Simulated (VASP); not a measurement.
CuI:

```
Cu I
1.0
     0.03597    3.01788    3.01788
     3.01788    0.03597    3.01788
     3.01788    3.01788    0.03597
Cu I
1 1
Direct
  0.00139 0.00139 0.00139
  0.24861 0.24861 0.24861
```

This cell differs from its parent crystal: epitaxial 111 strain -1.0%.

Program: VASP 6.6.1. Alike in all runs: task single point; potentials or basis VASP PAW PBE potentials, release 64 (Cu, I); no spin polarisation; cell as given; cutoff (eV) 520.

Q: Order these runs on this cell by their band gap on the k mesh, lowest first.
A. level HSE06; k mesh 6 × 6 × 6; smearing gaussian 0.01 eV; grid for exact exchange (PRECFOCK) Normal; share of exact exchange 0.25; screening parameter 0.2079 1/Å
B. level PBE; k mesh 8 × 8 × 8; smearing fermi-dirac 0.02 eV
C. level r2SCAN; k mesh 8 × 8 × 8; smearing gaussian 0.01 eV

A: B (1.22 eV), C (1.70 eV), A (2.63 eV).

Caveats: spin-orbit coupling is left out, which moves the levels of the heavy elements.

Time and hardware: 3 timed runs behind this (inputs of 2 atoms) took 17 s to 47 min of wall time each, on 1 to 2 MPI ranks of Intel Xeon 6975P-C (Granite Rapids) or Intel Xeon Platinum 8259CL (Skylake/Cascade Lake). The hosts were shared, so the times are rough.
